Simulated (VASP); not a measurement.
Set up this calculation in VASP 6.6.1, as the native input.

```
Task                   : relaxation of cell and atoms
Functional             : PBE
Potentials or basis    : VASP PAW PBE potentials, release 64 (Al, As)
Cutoff                 : 500 eV
k mesh                 : 13 × 13 × 13
Occupations            : fermi-dirac, width 0.05 eV
Spin                   : no spin polarisation
Target pressure        : 110 GPa
Dipole correction      : no
Further INCAR settings : ALGO = Normal; EDIFF = 1e-07; IBRION = 2; EDIFFG = -0.005; NSW = 32; ISIF = 3
```

The structure of AlAs (zincblende type) lies in POSCAR:

```
AlAs
1.0
    0.0000000000      2.3901106792      2.3901106792
    2.3901106792      0.0000000000      2.3901106792
    2.3901106792      2.3901106792      0.0000000000
Al As
1 1
Direct
    0.0000000000      0.0000000000      0.0000000000
    0.2500000000      0.2500000000      0.2500000000
```

These files were run (other wordings do the same):

INCAR

```
PREC = Accurate
ENCUT = 500
EDIFF = 1E-7
ISMEAR = -1
SIGMA = 0.05
LREAL = F
LASPH = T
NELM = 120
ALGO = Normal
ISIF = 3
LWAVE = F
LCHARG = F
GGA = PE
IBRION = 2
NSW = 32
EDIFFG = -0.005
PSTRESS = 1100.0
GGA_COMPAT = F
NELMIN = 4
```

KPOINTS

```
Automatic mesh
0
Gamma
  13 13 13
```

Potentials or basis: VASP PAW PBE potentials, release 64 (Al, As).

Command:

```bash
$ cat potpaw_PBE.64/Al/POTCAR potpaw_PBE.64/As/POTCAR > POTCAR
$ mpirun -np 1 vasp_std > vasp.out
```

Results of the run:

```
Relaxed volume                                             : 13.71 Å³/atom
Relaxed cell                                               : a = 3.384 Å, b = 3.384 Å, c = 3.384 Å, α = 60.00°, β = 60.00°, γ = 60.00°
Space group after relaxing (to 0.1 Å)                      : F-43m (No. 216)
Energy change on relaxing (the run minimises the enthalpy) : -36.2 meV/atom
Ionic steps                                                : 3
Pressure after relaxing                                    : 110.0 GPa
Band gap on the k mesh                                     : 0.14 eV (least direct gap 3.63 eV)
```

Caveat: the cell is relaxed towards a set pressure, so the run minimises the enthalpy, not the energy; semilocal functionals underestimate gaps, and a narrow one can read as zero; an odd mesh through Γ misses points on the zone boundary, where band edges can lie.

Run time: 90 s on 1 thread of Intel Xeon 8259CL, on a shared host, peak memory 0.14 GiB.
